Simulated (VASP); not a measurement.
Zn4Si4As7F (a cell with a defect): single point with PBEsol

System: Zn4Si4As7F (a cell with a defect).

```
Zn Si As F
1.0
     5.58566   -0.00037   -0.00010
    -0.00037    5.58566   -0.00010
    -0.00019   -0.00019   10.91571
Zn Si As F
4 4 7 1
Direct
  0.99313 0.00781 0.00142
  0.00647 0.51273 0.25410
  0.49768 0.00216 0.75405
  0.49863 0.50087 0.49723
  0.99721 0.98553 0.49353
  0.49602 0.00396 0.25184
  0.50357 0.50266 0.99985
  0.99894 0.50004 0.75013
  0.26008 0.25612 0.12849
  0.74515 0.74532 0.12687
  0.75873 0.23468 0.36862
  0.24520 0.75324 0.37146
  0.24830 0.73643 0.88005
  0.77043 0.75464 0.62251
  0.74081 0.26594 0.87374
  0.24144 0.25201 0.62722
```

| Quantity | Value |
| --- | --- |
| Program | VASP 6.6.1 |
| Task | single point |
| Functional | PBEsol |
| Potentials or basis | VASP PAW PBE potentials, release 64 (Zn, Si, As, F) |
| Cutoff | 520 eV |
| k mesh | 2 × 2 × 2 |
| Occupations | fermi-dirac, width 0.05 eV |
| Spin | no spin polarisation |
| Dipole correction | no |
| Further INCAR settings | ALGO = Normal; EDIFF = 1e-06; NBANDS = 67 |

```
Pressure               : 0.2 GPa
Largest force          : 1.053 eV/Å
Band gap on the k mesh : zero (bands 53 and 54 overlap by 0.17 eV)
```

Forces in eV/Å, atoms in the order of the input:
```
Zn   0.063 -0.032  0.049
Zn  -0.499 -0.686 -0.624
Zn  -0.186 -0.056 -0.356
Zn   0.221 -0.426  0.147
Si   0.395  0.937  0.080
Si   0.264 -0.456 -0.520
Si  -0.136 -0.085  0.503
Si   0.522 -0.312 -0.179
As  -0.075 -0.020 -0.341
As  -0.419  0.521 -0.021
As  -0.335  0.061  0.802
As   0.730  0.284  0.681
As  -0.367  0.557 -0.520
As  -0.815 -0.342  0.438
As   0.352 -0.052 -0.255
F    0.284  0.109  0.116
```

Stress tensor (GPa, compression positive):
```
 0.53  0.46  0.51
 0.46  0.06  0.88
 0.51  0.88 -0.02
```

Levels at points of the mesh, in eV from the Fermi level:
```csv
k point,band 49,band 50,band 51,band 52,band 53,band 54,band 55,band 56,band 57,band 58
"(0.00, 0.00, 0.00)",-2.13,-1.62,-1.41,-1.18,-0.94,0.31,0.55,0.57,0.63,0.89
"(0.50, 0.00, 0.00)",-2.49,-1.89,-1.85,-1.44,-0.31,0.25,1.00,1.34,1.67,1.84
"(0.00, 0.50, 0.00)",-2.37,-1.95,-1.87,-1.61,0.09,0.34,0.85,1.34,1.53,1.77
"(0.50, 0.50, 0.00)",-1.75,-1.58,-1.45,-1.42,-1.08,0.23,0.58,0.62,1.17,1.72
"(0.00, 0.00, 0.50)",-2.44,-2.07,-1.45,-1.40,-0.15,-0.08,0.60,0.93,1.11,1.24
"(0.50, 0.00, 0.50)",-2.42,-2.37,-2.01,-1.63,-0.28,0.14,1.42,1.54,1.82,1.98
"(0.00, 0.50, 0.50)",-2.47,-2.32,-1.96,-1.85,0.07,0.39,1.10,1.40,1.79,1.96
"(0.50, 0.50, 0.50)",-1.79,-1.77,-1.75,-1.65,-0.40,-0.07,1.11,1.29,1.50,1.62
```

Run time: 4.3 min on 1 thread of Intel Xeon 8481C, with other jobs on the host, peak memory 0.45 GiB.

Caveat: the k points lie up to 0.56 Å⁻¹ apart; the PAW data sets were made with another functional, which shifts forces and pressure a little.
